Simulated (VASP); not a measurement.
# SiC5 (P-62m) in VASP: relaxation of cell and atoms with PBE

Aim: the relaxation of cell and atoms of SiC5 with PBE.

All numbers are computed with VASP 6.6.1; they aren't measurements. Logs are shortened: lines on timing, memory, paths and dates and some standing lists are left out, and cuts for length are marked.

### Step 1. The cell of the first run

Symmetry: P-62m, No. 189, hexagonal system. Conventional cell: a = 4.738 Å, b = 4.738 Å, c = 4.077 Å, α = 90.00°, β = 90.00°, γ = 120.00°. Si (site symmetry -62m) has 3 C at 1.58 Å within 2.1 Å. C (site symmetry m2m) has 1 Si at 1.58 Å and 2 C at 1.58 Å within 2.1 Å. C (site symmetry -6) has 3 C at 1.58 Å within 2.1 Å.

### Step 2. Relaxation of cell and atoms, PBE

Input file INCAR:

```
SYSTEM = SiC5
PREC = Accurate ; ENCUT = 1300
EDIFF = 1E-7 ; ISMEAR = 0
SIGMA = 0.1 ; LREAL = .False.
LASPH = .True. ; NELM = 120
ALGO = Normal ; ISIF = 3
LWAVE = .False. ; LCHARG = .False.
GGA = PE ; IBRION = 2
NSW = 90 ; EDIFFG = -0.04
GGA_COMPAT = .False. ; NELMIN = 4
```

Input file KPOINTS:

```
Automatic mesh
0
Gamma
  6 6 4
  0 0 0
```

Input file POSCAR:

```
SiC5
1.0
    4.7384432200      0.0000000000      0.0000000000
   -2.3692216100      4.1036122000      0.0000000000
    0.0000000000      0.0000000000      4.0765093400
Si C
1 5
Direct
    0.0000000000      0.0000000000      0.0000000000
    0.0000000000      0.6666666700      0.0000000000
    0.6666666700      0.0000000000      0.0000000000
    0.3333333300      0.3333333300      0.0000000000
    0.3333333300      0.6666666700      0.0000000000
    0.6666666700      0.3333333300      0.0000000000
```

Potentials or basis: VASP PAW PBE potentials, release 64 (Si, C_h).

Run with:

```console
$ cat potpaw_PBE.64/Si/POTCAR potpaw_PBE.64/C_h/POTCAR > POTCAR
$ mpirun -np 1 vasp_std > vasp.out
```

OUTCAR:

```text
SYSTEM = SiC5
   PREC = Accurate
   ENCUT = 1300
   EDIFF = 1E-7
   ISMEAR = 0
   LREAL = .False.
   LASPH = .True.
   NELM = 120
   ISIF = 3
   GGA = PE
   IBRION = 2
   NSW = 90
   EDIFFG = -0.04
   NELMIN = 4

 ion  position               nearest neighbor table
   1  0.000  0.000  0.000-   2 1.58   4 1.58   3 1.58
   2  0.000  0.667  0.000-   1 1.58
   3  0.667  0.000  0.000-   1 1.58
   4  0.333  0.333  0.000-   1 1.58
   5  0.333  0.667  0.000-
   6  0.667  0.333  0.000-

  LATTYP: Found a hexagonal cell.
 ALAT       =     4.7384432200
 C/A-ratio  =     0.8603056216

  Lattice vectors:

 A1 = (   4.7384432200,   0.0000000000,   0.0000000000)
 A2 = (  -2.3692216100,   4.1036122000,   0.0000000000)
 A3 = (   0.0000000000,   0.0000000000,   4.0765093400)

Analysis of symmetry for initial positions (statically):
=====================================================================
 Subroutine PRICEL returns:
 Original cell was already a primitive cell.

 Routine SETGRP: Setting up the symmetry group for a
 hexagonal supercell.

 Subroutine GETGRP returns: Found 12 space group operations
 (whereof 12 operations were pure point group operations)
 out of a pool of 24 trial point group operations.

The static configuration has the point symmetry D_3h.

Analysis of symmetry for dynamics (positions and initial velocities):
=====================================================================
 Subroutine PRICEL returns:
 Original cell was already a primitive cell.

 Routine SETGRP: Setting up the symmetry group for a
 hexagonal supercell.

 Subroutine GETGRP returns: Found 12 space group operations
 (whereof 12 operations were pure point group operations)
 out of a pool of 24 trial point group operations.

The dynamic configuration has the point symmetry D_3h.

 Subroutine INISYM returns: Found 12 space group operations
 (whereof 12 operations are pure point group operations),
 and found     1 'primitive' translations

----------------------------------------------------------------------------------------

                                     Primitive cell

  volume of cell :      79.2666

  direct lattice vectors                    reciprocal lattice vectors
     4.738443220  0.000000000  0.000000000     0.211039777  0.121843872  0.000000000
    -2.369221610  4.103612200  0.000000000     0.000000000  0.243687744  0.000000000
     0.000000000  0.000000000  4.076509340     0.000000000  0.000000000  0.245307913

  length of vectors
     4.738443220  4.738443217  4.076509340     0.243687744  0.243687744  0.245307913

  position of ions in fractional coordinates (direct lattice)
     0.000000000  0.000000000  0.000000000
     0.000000000  0.666666670  0.000000000
     0.666666670  0.000000000  0.000000000
     0.333333330  0.333333330  0.000000000
     0.333333330  0.666666670  0.000000000
     0.666666670  0.333333330  0.000000000

  ion indices of the primitive-cell ions
   primitive index   ion index
                 1           1
                 2           2
                 3           3
                 4           4
                 5           5
                 6           6

----------------------------------------------------------------------------------------

 KPOINTS: Automatic mesh

Automatic generation of k-mesh.
 Grid dimensions read from file:
 generate k-points for:    6    6    4

 Generating k-lattice:

  Cartesian coordinates                     Fractional coordinates (reciprocal lattice)
     0.035173296  0.020307312  0.000000000     0.166666667 -0.000000000  0.000000000
     0.000000000  0.040614624  0.000000000     0.000000000  0.166666667  0.000000000
     0.000000000  0.000000000  0.061326978     0.000000000  0.000000000  0.250000000

  Length of vectors
     0.040614624  0.040614624  0.061326978

  Shift w.r.t. Gamma in fractional coordinates (k-lattice)
     0.000000000  0.000000000  0.000000000

 Subroutine IBZKPT returns following result:
 ===========================================

 Found     21 irreducible k-points:

 Following reciprocal coordinates:
            Coordinates               Weight
  0.000000  0.000000  0.000000      1.000000
  0.166667  0.000000  0.000000      6.000000
  0.333333  0.000000  0.000000      6.000000
  0.500000  0.000000  0.000000      3.000000
  0.166667  0.166667  0.000000      6.000000
  0.333333  0.166667  0.000000     12.000000
[... 13 lines left out ...]
  0.333333  0.166667  0.500000     12.000000
  0.333333  0.333333  0.500000      2.000000
   k-points           NKPTS =     21   k-points in BZ     NKDIM =     21   number of bands    NBANDS=     16
   number of dos      NEDOS =    301   number of ions     NIONS =      6
   total plane-waves  NPLWV = 150528
   dimension x,y,z NGX =    56 NGY =   56 NGZ =   48
   dimension x,y,z NGXF=   112 NGYF=  112 NGZF=   96
   ions per type =               1   5
   NGX,Y,Z   is equivalent  to a cutoff of  19.65, 19.65, 19.58 a.u.
   NGXF,Y,Z  is equivalent  to a cutoff of  39.29, 39.29, 39.15 a.u.
 SYSTEM =  SiC5
   PREC   = accura    normal or accurate (medium, high low for compatibility)
   ISTART =      0    job   : 0-new  1-cont  2-samecut
   ICHARG =      2    charge: 1-file 2-atom 10-const
   ISPIN  =      1    spin polarized calculation?
   LNONCOLLINEAR =      F non collinear calculations
   LSORBIT =      F    spin-orbit coupling
   LASPH  =      T    aspherical Exc in radial PAW
   ENCUT  = 1300.0 eV  95.55 Ry    9.77 a.u.  13.93 13.93 11.98*2*pi/ulx,y,z
   NELM   =    120;   NELMIN=  4; NELMDL= -5     # of ELM steps
   EDIFF  = 0.1E-06   stopping-criterion for ELM
   LREAL  =      F    real-space projection
   EDIFFG = -.4E-01   stopping-criterion for IOM
   NSW    =     90    number of steps for IOM
   IBRION =      2    ionic relax: 0-MD 1-quasi-New 2-CG
   NFREE  =      1    steps in history (QN), initial steepest desc. (CG)
   ISIF   =      3    stress and relaxation
   ISYM   =      2    0-nonsym 1-usesym 2-fastsym
   POTIM  = 0.5000    time-step for ionic-motion
   TEBEG  =    0.0;   TEEND  =   0.0 temperature during run
   PSTRESS=    0.0 pullay stress
   NELECT =      24.0000    total number of electrons
   NUPDOWN=      -1.0000    fix difference up-down
   EMIN   =  10.00;   EMAX   =-10.00  energy-range for DOS
   EFERMI =   0.00;   METHOD = LEGACY
   ISMEAR =     0;   SIGMA  =   0.10  broadening in eV -4-tet -1-fermi 0-gaus
   EFERMI_NEDOS =   21; number of points for ismear=-14 and -15
   IALGO  =     38    algorithm
   IMIX   =      4    mixing-type and parameters
     AMIX     =   0.40;   BMIX     =  1.00
     AMIX_MAG =   1.60;   BMIX_MAG =  1.00
  volume/ion in A,a.u.               =      13.21        89.15
  Fermi-wavevector in a.u.,A,eV,Ry     =   1.099297  2.077370 16.442018  1.208454
  Thomas-Fermi vector in A             =   2.235689
   LORBIT       =      0    0 simple, 1 ext, 2 COOP (PROOUT), +10 PAW based schemes
   GGA     = PE    functional components
   LHFCALC =     F    Hartree Fock is set to
   AEXX    =    0.0000 exact exchange contribution
   IVDW    =     0    specifies the selected vdW correction
   LEPSILON=     F    determine dielectric tensor
   LRPA    =     F    only Hartree local field effects (RPA)
 conjugate gradient relaxation of ions
 non-spin polarized calculation
 Gauss-broadening in eV      SIGMA  =   0.10
  energy-cutoff  :     1300.00
  volume of cell :       79.27
 maximum number of plane-waves:      8460
 NGX is ok and might be reduce to    56

--------------------------------------- Ionic step        1  -------------------------------------------

 number of electron      24.0000000 magnetization

 Free energy of the ion-electron system (eV)
  ---------------------------------------------------
  ext. energy  EPLUGINS =         0.00000000
  ---------------------------------------------------
  free energy    TOTEN  =       -45.55648031 eV

  energy without entropy =      -45.55524081  energy(sigma->0) =      -45.55586056

------------------------ aborting loop because EDIFF is reached ----------------------------------------

  FORCE on cell =-STRESS in cart. coord.  units (eV):
  Direction    XX          YY          ZZ          XY          YZ          ZX
  --------------------------------------------------------------------------------------
  -------------------------------------------------------------------------------------
  Total        1.9562820      1.9562820      0.3387098      0.0000000      0.0000000      0.0000000
  in kB       39.5413600     39.5413600      6.8461735      0.0000000      0.0000000      0.0000000
  external PRESSURE =      28.6429645 kB  Pullay stress =       0.0000000 kB
[... 101 lines left out ...]
  FREE ENERGIE OF THE ION-ELECTRON SYSTEM (eV)
  ---------------------------------------------------
  free  energy   TOTEN  =       -49.0377108272 eV

  energy  without entropy=      -49.0352588956  energy(sigma->0) =      -49.03648486

 E-fermi :   3.3223     XC(G=0):  -8.8228

 val. band max:        3.3008157207   @ k =   0.0000   0.0000   0.0000
 cond. band min:       3.5582922021   @ k =   0.0000   0.0000   0.0000
 fundamental gap:      0.2574764814
 Fermi energy:         3.3222630929

 k-point     1 :       0.0000    0.0000    0.0000
  band No.  band energies     occupation
      1     -13.9339      2.00000
      2      -9.4207      2.00000
      3      -8.3852      2.00000
      4      -8.3852      2.00000
      5      -5.1317      2.00000
      6      -5.1317      2.00000
[... 8 lines left out ...]
     15       6.2054      0.00000
     16      10.0800      0.00000
[... 363 lines left out ...]
  band No.  band energies     occupation
      1     -12.2873      2.00000
      2     -12.2873      2.00000
      3      -9.9988      2.00000
      4      -5.5564      2.00000
      5      -5.5564      2.00000
      6      -3.7648      2.00000
[... 8 lines left out ...]
     15       7.2245      0.00000
     16       8.3929      0.00000

[... ionic steps 4 to 7 ...]

--------------------------------------- Ionic step        8  -------------------------------------------

 number of electron      24.0000000 magnetization

------------------------ aborting loop because EDIFF is reached ----------------------------------------

  FORCE on cell =-STRESS in cart. coord.  units (eV):
  Direction    XX          YY          ZZ          XY          YZ          ZX
  --------------------------------------------------------------------------------------
  -------------------------------------------------------------------------------------
  Total       -0.2435045     -0.2435045      0.2253760      0.0000000     -0.0000000      0.0000000
  in kB       -5.0987307     -5.0987307      4.7191383      0.0000000     -0.0000000      0.0000000
  external PRESSURE =      -1.8261077 kB  Pullay stress =       0.0000000 kB
[... 65 lines left out ...]
  energy  without entropy=      -49.2679710274  energy(sigma->0) =      -49.26902398

--------------------------------------- Ionic step       10  -------------------------------------------

 number of electron      24.0000000 magnetization

 Free energy of the ion-electron system (eV)
  ---------------------------------------------------
  ext. energy  EPLUGINS =         0.00000000
  ---------------------------------------------------
  free energy    TOTEN  =       -49.27250086 eV

  energy without entropy =      -49.27035128  energy(sigma->0) =      -49.27142607

 E-fermi :   3.6765     XC(G=0):  -8.9449

 val. band max:        3.6570864799   @ k =   0.0000   0.0000   0.2500
 cond. band min:       3.9097019994   @ k =   0.0000   0.0000   0.0000
 fundamental gap:      0.2526155195
 Fermi energy:         3.6765032008

 k-point     1 :       0.0000    0.0000    0.0000
  band No.  band energies     occupation
      1     -14.0665      2.00000
      2      -9.3286      2.00000
      3      -8.2199      2.00000
      4      -8.2199      2.00000
      5      -5.1722      2.00000
      6      -5.1722      2.00000
[... 8 lines left out ...]
     15       6.4736      0.00000
     16      10.9597      0.00000
[... 411 lines left out ...]
  FREE ENERGIE OF THE ION-ELECTRON SYSTEM (eV)
  ---------------------------------------------------
  free  energy   TOTEN  =       -49.2725008563 eV

  energy  without entropy=      -49.2703512788  energy(sigma->0) =      -49.27142607

 reached required accuracy - stopping structural energy minimisation
```

It took 6.1 min on 1 thread of Intel Xeon 6975P-C (Granite Rapids), shared host; peak memory 0.47 GiB.

What came out:

| Quantity | Value |
| --- | --- |
| Free energy | -49.2725 eV |
| Relaxed volume | 12.74 Å³/atom |
| Relaxed cell | a = 4.648 Å, b = 4.648 Å, c = 4.087 Å, α = 90.00°, β = 90.00°, γ = 120.00° |
| Space group after relaxing (to 0.1 Å) | P-62m (No. 189) |
| Energy gained by relaxing | 619.3 meV/atom |
| Ionic steps | 10 |
| Pressure after relaxing | 0.3 GPa |
| Band gap on the k mesh | zero (bands 12 and 13 overlap by 0.49 eV) |

Stress tensor (GPa, compression positive):
```
0.22 0.00 0.00
0.00 0.22 0.00
0.00 0.00 0.47
```

The path:
```tsv
step	energy change (eV)	largest force (eV/Å)	pressure (GPa)	volume (Å³)
1	0.0000	12.2567	2.86	79.27
2	1.2801	5.4678	-3.45	82.00
3	-3.4812	0.1373	-12.05	80.27
4	-3.4844	0.0530	-11.98	80.24
5	-2.9473	1.6996	26.76	70.59
6	-3.7086	0.4065	-0.85	76.70
7	-3.7089	0.4261	-0.44	76.59
8	-3.7089	0.4386	-0.18	76.52
9	-3.7136	0.2631	0.60	76.42
10	-3.7160	0.0011	0.30	76.45
```

Final structure:
```cif
data_structure
_symmetry_space_group_name_H-M 'P 1'
_symmetry_Int_Tables_number 1
_cell_length_a 4.6475
_cell_length_b 4.6475
_cell_length_c 4.0872
_cell_angle_alpha 90.000
_cell_angle_beta 90.000
_cell_angle_gamma 120.000
_cell_volume 76.45
loop_
_atom_site_label
_atom_site_type_symbol
_atom_site_fract_x
_atom_site_fract_y
_atom_site_fract_z
_atom_site_occupancy
Si1 Si 0.00000 0.00000 0.00000 1
C1 C 0.00000 0.62010 0.00000 1
C2 C 0.62010 0.00000 0.00000 1
C3 C 0.37990 0.37990 0.00000 1
C4 C 0.33333 0.66667 0.00000 1
C5 C 0.66667 0.33333 0.00000 1
```

Levels at points of the mesh, in eV from the Fermi level:
```tsv
k point	band 9	band 10	band 11	band 12	band 13	band 14	band 15	band 16
(0.00, 0.00, 0.00)	-2.28	-2.28	-0.03	0.23	0.23	2.76	2.80	7.28
(0.50, 0.00, 0.00)	-4.27	-3.54	-3.29	-0.90	2.31	3.44	5.39	6.27
(0.00, 0.00, 0.50)	-2.25	-2.25	-0.46	-0.25	-0.25	1.17	7.08	7.47
(0.50, 0.00, 0.50)	-4.33	-4.23	-3.25	-1.73	1.22	5.00	5.19	6.64
```

Caveat: the k points lie up to 0.38 Å⁻¹ apart in the final cell; semilocal functionals underestimate gaps, and a narrow one can read as zero.

The gap in the log of VASP goes by the Fermi energy; the results here count the filled bands.